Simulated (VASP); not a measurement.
# WSe2 in VASP: single point with PBEsol+D4

Aim: the single point of WSe2 with PBEsol+D4.

Program: VASP 6.6.1. These are calculated values, not measurements. Logs are shortened: lines on timing, memory, paths and dates and some standing lists are left out, and cuts for length are marked.

**1. The cell of the first run**

The cell holds a slab with vacuum, 9 atoms: a = 5.629 Å, b = 5.629 Å, c = 32.682 Å, α = 90.00°, β = 90.00°, γ = 120.00°.

**2. Single point, PBEsol+D4**

INCAR reads:

```
SYSTEM = WSe2
PREC = Accurate
ENCUT = 400
EDIFF = 1E-6
ISMEAR = 0
SIGMA = 0.04
LREAL = .False.
LASPH = .True.
NELM = 120
ALGO = Normal
ISIF = 2
LWAVE = .False.
LCHARG = .False.
LDIPOL = .True.
IDIPOL = 3
DIPOL = 0.5 0.5 0.591
GGA = PS
IVDW = 13
NBANDS = 49
GGA_COMPAT = .False.
NELMDL = -8
```

KPOINTS reads:

```
regular mesh
0
Gamma
  9 9 1
  0 0 0
```

POSCAR reads:

```
WSe2
1.0
    0.0000000284      5.6290159152      0.0000000000
   -4.8748707950     -2.8145079330      0.0000000000
    0.0000000000      0.0000000000     32.6819827641
Se W
6 3
Direct
    0.5000000000      0.5000000000      0.5370340721
    0.1666666667      0.8333333333      0.5375752450
    0.8333333333      0.1666666667      0.5418126035
    0.5000000000      0.5000000000      0.6433697907
    0.1666666667      0.8333333333      0.6428737957
    0.8333333333      0.1666666667      0.6416675599
    0.8312984791      0.8253587471      0.5914280688
    0.4940602680      0.1687015209      0.5914280688
    0.1746412529      0.5059397320      0.5914280688
```

Potentials or basis: VASP PAW PBE potentials, release 64 (Se, W_sv).

Started as:

```sh
> cat potpaw_PBE.64/Se/POTCAR potpaw_PBE.64/W_sv/POTCAR > POTCAR
> mpirun -np 1 vasp_std > vasp.out
```

OUTCAR:

```text
SYSTEM = WSe2
   PREC = Accurate
   ENCUT = 400
   EDIFF = 1E-6
   ISMEAR = 0
   LREAL = .False.
   LASPH = .True.
   NELM = 120
   ISIF = 2
   GGA = PS
   IVDW = 13
   NELMDL = -8

 ion  position               nearest neighbor table
   1  0.500  0.500  0.537-   8 2.56   7 2.56   9 2.56
   2  0.167  0.833  0.538-   9 2.56   8 2.56   7 2.56
   3  0.833  0.167  0.542-   8 2.51   9 2.51   7 2.51
   4  0.500  0.500  0.643-   8 2.51   7 2.51   9 2.51
   5  0.167  0.833  0.643-   9 2.51   8 2.51   7 2.51
   6  0.833  0.167  0.642-   8 2.52   9 2.52   7 2.52
   7  0.831  0.825  0.591-   4 2.51   3 2.51   5 2.51   6 2.52   1 2.56   2 2.56   8 3.20   9 3.20
                             9 3.23   8 3.23   9 3.32   8 3.32
   8  0.494  0.169  0.591-   4 2.51   3 2.51   5 2.51   6 2.52   1 2.56   2 2.56   7 3.20   9 3.20
                             9 3.23   7 3.23   7 3.32   9 3.32
   9  0.175  0.506  0.591-   4 2.51   3 2.51   5 2.51   6 2.52   1 2.56   2 2.56   8 3.20   7 3.20
                             8 3.23   7 3.23   7 3.32   8 3.32

  LATTYP: Found a hexagonal cell.
 ALAT       =     5.6290159152
 C/A-ratio  =     5.8059851414

  Lattice vectors:

 A1 = (   0.0000000284,   5.6290159152,   0.0000000000)
 A2 = (  -4.8748707950,  -2.8145079330,   0.0000000000)
 A3 = (   0.0000000000,   0.0000000000,  32.6819827641)

Analysis of symmetry for initial positions (statically):
=====================================================================
 Subroutine PRICEL returns:
 Original cell was already a primitive cell.

 Routine SETGRP: Setting up the symmetry group for a
 hexagonal supercell.

 Subroutine GETGRP returns: Found  3 space group operations
 (whereof  1 operations were pure point group operations)
 out of a pool of 24 trial point group operations.

The static configuration has the point symmetry C_1 .
 The point group associated with its full space group is C_3 .

Analysis of symmetry for dynamics (positions and initial velocities):
=====================================================================
 Subroutine PRICEL returns:
 Original cell was already a primitive cell.

 Routine SETGRP: Setting up the symmetry group for a
 hexagonal supercell.

 Subroutine GETGRP returns: Found  3 space group operations
 (whereof  1 operations were pure point group operations)
 out of a pool of 24 trial point group operations.

The dynamic configuration has the point symmetry C_1 .
 The point group associated with its full space group is C_3 .

 Subroutine INISYM returns: Found  3 space group operations
 (whereof  1 operations are pure point group operations),
 and found     1 'primitive' translations

----------------------------------------------------------------------------------------

                                     Primitive cell

  volume of cell :     896.8173

  direct lattice vectors                    reciprocal lattice vectors
     0.000000028  5.629015915  0.000000000    -0.102566820  0.177650946  0.000000000
    -4.874870795 -2.814507933  0.000000000    -0.205133643  0.000000001  0.000000000
     0.000000000  0.000000000 32.681982764     0.000000000  0.000000000  0.030597899

  length of vectors
     5.629015915  5.629015915 32.681982764     0.205133643  0.205133643  0.030597899

  position of ions in fractional coordinates (direct lattice)
     0.500000000  0.500000000  0.537034072
     0.166666667  0.833333333  0.537575245
     0.833333333  0.166666667  0.541812603
     0.500000000  0.500000000  0.643369791
     0.166666667  0.833333333  0.642873796
     0.833333333  0.166666667  0.641667560
     0.831298479  0.825358747  0.591428069
     0.494060268  0.168701521  0.591428069
     0.174641253  0.505939732  0.591428069

  ion indices of the primitive-cell ions
   primitive index   ion index
                 1           1
                 2           2
                 3           3
                 4           4
                 5           5
                 6           6
                 7           7
                 8           8
                 9           9

----------------------------------------------------------------------------------------

 KPOINTS: regular mesh

Automatic generation of k-mesh.
 Grid dimensions read from file:
 generate k-points for:    9    9    1

 Generating k-lattice:

  Cartesian coordinates                     Fractional coordinates (reciprocal lattice)
    -0.011396313  0.019738994  0.000000000     0.111111111  0.000000000  0.000000000
    -0.022792627  0.000000000  0.000000000     0.000000000  0.111111111  0.000000000
     0.000000000  0.000000000  0.030597899     0.000000000  0.000000000  1.000000000

  Length of vectors
     0.022792627  0.022792627  0.030597899

  Shift w.r.t. Gamma in fractional coordinates (k-lattice)
     0.000000000  0.000000000  0.000000000

 Subroutine IBZKPT returns following result:
 ===========================================

 Found     15 irreducible k-points:

 Following reciprocal coordinates:
            Coordinates               Weight
  0.000000  0.000000  0.000000      1.000000
  0.111111 -0.000000  0.000000      6.000000
  0.222222  0.000000  0.000000      6.000000
  0.333333  0.000000  0.000000      6.000000
  0.444444  0.000000  0.000000      6.000000
  0.111111  0.111111  0.000000      6.000000
  0.222222  0.111111  0.000000      6.000000
 -0.222222  0.333333  0.000000      6.000000
  0.333333  0.111111  0.000000      6.000000
 -0.333333  0.444444  0.000000      6.000000
  0.444444  0.111111  0.000000      6.000000
  0.222222  0.222222  0.000000      6.000000
  0.333333  0.222222  0.000000      6.000000
 -0.333333 -0.444444  0.000000      6.000000
  0.333333  0.333333  0.000000      2.000000
   k-points           NKPTS =     15   k-points in BZ     NKDIM =     15   number of bands    NBANDS=     49
   number of dos      NEDOS =    301   number of ions     NIONS =      9
   total plane-waves  NPLWV = 345600
   dimension x,y,z NGX =    40 NGY =   40 NGZ =  216
   dimension x,y,z NGXF=    80 NGYF=   80 NGZF=  432
   ions per type =               6   3
   NGX,Y,Z   is equivalent  to a cutoff of  11.81, 11.81, 10.99 a.u.
   NGXF,Y,Z  is equivalent  to a cutoff of  23.63, 23.63, 21.97 a.u.
 SYSTEM =  WSe2
   PREC   = accura    normal or accurate (medium, high low for compatibility)
   ISTART =      0    job   : 0-new  1-cont  2-samecut
   ICHARG =      2    charge: 1-file 2-atom 10-const
   ISPIN  =      1    spin polarized calculation?
   LNONCOLLINEAR =      F non collinear calculations
   LSORBIT =      F    spin-orbit coupling
   LASPH  =      T    aspherical Exc in radial PAW
   ENCUT  =  400.0 eV  29.40 Ry    5.42 a.u.   9.18  9.18 53.30*2*pi/ulx,y,z
   NELM   =    120;   NELMIN=  2; NELMDL= -8     # of ELM steps
   EDIFF  = 0.1E-05   stopping-criterion for ELM
   LREAL  =      F    real-space projection
   EDIFFG = 0.1E-04   stopping-criterion for IOM
   NSW    =      0    number of steps for IOM
   IBRION =     -1    ionic relax: 0-MD 1-quasi-New 2-CG
   NFREE  =      0    steps in history (QN), initial steepest desc. (CG)
   ISIF   =      2    stress and relaxation
   ISYM   =      2    0-nonsym 1-usesym 2-fastsym
   POTIM  = 0.5000    time-step for ionic-motion
   TEBEG  =    0.0;   TEEND  =   0.0 temperature during run
   PSTRESS=    0.0 pullay stress
   NELECT =      78.0000    total number of electrons
   NUPDOWN=      -1.0000    fix difference up-down
   EMIN   =  10.00;   EMAX   =-10.00  energy-range for DOS
   EFERMI =   0.00;   METHOD = LEGACY
   ISMEAR =     0;   SIGMA  =   0.04  broadening in eV -4-tet -1-fermi 0-gaus
   EFERMI_NEDOS =   21; number of points for ismear=-14 and -15
   IALGO  =     38    algorithm
   IMIX   =      4    mixing-type and parameters
     AMIX     =   0.40;   BMIX     =  1.00
     AMIX_MAG =   1.60;   BMIX_MAG =  1.00
  volume/ion in A,a.u.               =      99.65       672.45
  Fermi-wavevector in a.u.,A,eV,Ry     =   0.725335  1.370684  7.158164  0.526110
  Thomas-Fermi vector in A             =   1.816030
   LORBIT       =      0    0 simple, 1 ext, 2 COOP (PROOUT), +10 PAW based schemes
   GGA     = PS    functional components
   LHFCALC =     F    Hartree Fock is set to
   AEXX    =    0.0000 exact exchange contribution
   IVDW    =    13    specifies the selected vdW correction
   LEPSILON=     F    determine dielectric tensor
   LRPA    =     F    only Hartree local field effects (RPA)
 non-spin polarized calculation
 Gauss-broadening in eV      SIGMA  =   0.04
  energy-cutoff  :      400.00
  volume of cell :      896.82
 maximum number of plane-waves:     16320
 NGX is ok and might be reduce to    40
   NGX = 19   NGY = 19   NGZ =107

 dipolmoment           0.000000      0.000000     -0.000349 electrons x Angstroem

 number of electron      78.0000003 magnetization

 dipolmoment           0.000000      0.000000      0.005332 electrons x Angstroem

 Free energy of the ion-electron system (eV)
  ---------------------------------------------------
  ext. energy  EPLUGINS =         0.00000000
  ---------------------------------------------------
  free energy    TOTEN  =       -69.59225751 eV

  energy without entropy =      -69.59225751  energy(sigma->0) =      -69.59225751

 E-fermi :  -2.6676     XC(G=0):  -2.5174

 val. band max:       -2.8923456466   @ k =   0.0000   0.0000   0.0000
 cond. band min:      -1.3219826357   @ k =   0.4444   0.0000   0.0000
 fundamental gap:      1.5703630109
 Fermi energy:        -2.6675772349

 k-point     1 :       0.0000    0.0000    0.0000
  band No.  band energies     occupation
      1     -76.8174      2.00000
      2     -76.8032      2.00000
      3     -76.8032      2.00000
      4     -41.1301      2.00000
      5     -41.0963      2.00000
      6     -41.0897      2.00000
[... 41 lines left out ...]
     48       0.4655      0.00000
     49       0.9479      0.00000

 k-point     2 :       0.1111   -0.0000    0.0000
  band No.  band energies     occupation
      1     -76.8169      2.00000
      2     -76.8035      2.00000
      3     -76.8034      2.00000
      4     -41.1413      2.00000
      5     -41.1182      2.00000
      6     -41.0887      2.00000
[... 41 lines left out ...]
     48       0.3955      0.00000
     49       0.7580      0.00000

 k-point     3 :       0.2222    0.0000    0.0000
  band No.  band energies     occupation
      1     -76.8155      2.00000
      2     -76.8044      2.00000
      3     -76.8039      2.00000
      4     -41.1572      2.00000
      5     -41.1298      2.00000
      6     -41.0829      2.00000
[... 41 lines left out ...]
     48       0.4097      0.00000
     49       0.6473      0.00000

 k-point     4 :       0.3333    0.0000    0.0000
  band No.  band energies     occupation
      1     -76.8134      2.00000
      2     -76.8060      2.00000
      3     -76.8043      2.00000
      4     -41.1714      2.00000
      5     -41.1197      2.00000
      6     -41.0742      2.00000
[... 509 lines left out ...]
     48       0.6276      0.00000
     49       1.2819      0.00000

 k-point    14 :      -0.3333   -0.4444    0.0000
  band No.  band energies     occupation
      1     -76.8102      2.00000
      2     -76.8077      2.00000
      3     -76.8059      2.00000
      4     -41.1504      2.00000
      5     -41.1147      2.00000
      6     -41.0720      2.00000
[... 41 lines left out ...]
     48       0.6260      0.00000
     49       1.2845      0.00000

 k-point    15 :       0.3333    0.3333    0.0000
  band No.  band energies     occupation
      1     -76.8089      2.00000
      2     -76.8082      2.00000
      3     -76.8067      2.00000
      4     -41.1247      2.00000
      5     -41.1158      2.00000
      6     -41.1052      2.00000
[... 41 lines left out ...]
     48       0.4435      0.00000
     49       1.3791      0.00000

------------------------ aborting loop because EDIFF is reached ----------------------------------------

 vacuum level on the upper side and lower side of the slab       (xc-potential included)        -0.049        -0.081

  DFT-D4 for vdW energy calculation

  Edisp (eV):   -1.74519

  FORCE on cell =-STRESS in cart. coord.  units (eV):
  Direction    XX          YY          ZZ          XY          YZ          ZX
  --------------------------------------------------------------------------------------
  -------------------------------------------------------------------------------------
  Total      -0.73462    -0.73462    -2.72301     0.00000     0.00000    -0.00000
  in kB      -1.31242    -1.31242    -4.86470     0.00000     0.00000    -0.00000
  external pressure =       -2.50 kB  Pullay stress =        0.00 kB

 VOLUME and BASIS-vectors are now :
 -----------------------------------------------------------------------------
  energy-cutoff  :      400.00
  volume of cell :      896.82
      direct lattice vectors                 reciprocal lattice vectors
     0.000000028  5.629015915  0.000000000    -0.102566820  0.177650946  0.000000000
    -4.874870795 -2.814507933  0.000000000    -0.205133643  0.000000001  0.000000000
     0.000000000  0.000000000 32.681982764     0.000000000  0.000000000  0.030597899

 POSITION                                       TOTAL-FORCE (eV/Angst)
 -----------------------------------------------------------------------------------
     -2.43744      1.40725     17.55134         0.000000     -0.000000      1.048246
     -4.06239     -1.40725     17.56902         0.000000     -0.000000      0.981430
     -0.81248      4.22176     17.70751         0.000000     -0.000000     -0.310256
     -2.43744      1.40725     21.02660         0.000000     -0.000000      0.033551
     -4.06239     -1.40725     21.01039         0.000000     -0.000000      0.068598
     -0.81248      4.22176     20.97097         0.000000     -0.000000      0.161744
     -4.02352      2.35641     19.32904        -0.001620      0.090266     -0.661105
     -0.82240      2.30626     19.32904         0.078982     -0.043730     -0.661105
     -2.46639     -0.44091     19.32904        -0.077362     -0.046536     -0.661105
 -----------------------------------------------------------------------------------
    total drift:                               -0.000004      0.000002      0.000423

  FREE ENERGIE OF THE ION-ELECTRON SYSTEM (eV)
  ---------------------------------------------------
  free  energy   TOTEN  =       -71.3374508343 eV

  energy  without entropy=      -71.3374508343  energy(sigma->0) =      -71.33745083

 vacuum level on the upper side and lower side of the slab         2.219         2.192
```

It took 35 min on 1 thread of Intel Xeon 8259CL, shared host; peak memory 0.94 GiB.

What came out:

| Item | Value |
| --- | --- |
| Free energy | -71.3375 eV |
| Largest force | 1.048 eV/Å |
| Band gap on the k mesh | 1.57 eV |
| Dispersion energy per atom | -0.194 eV |

Forces in eV/Å, atoms in the order of the input:
```
Se   0.000  0.000  1.048
Se   0.000  0.000  0.981
Se   0.000  0.000 -0.310
Se   0.000  0.000  0.034
Se   0.000  0.000  0.069
Se   0.000  0.000  0.162
W   -0.002  0.090 -0.661
W    0.079 -0.044 -0.661
W   -0.077 -0.047 -0.661
```

Levels at points of the mesh, in eV from the valence-band top:
| k point | band 37 | band 38 | band 39 | band 40 | band 41 | band 42 |
| --- | --- | --- | --- | --- | --- | --- |
| (0.00, 0.00, 0.00) | -0.52 | 0.00 | 0.00 | 1.81 | 1.81 | 2.69 |

Caveat: the PAW data sets were made with another functional, which shifts forces and pressure a little; spin-orbit coupling is left out, which moves the levels of the heavy elements.
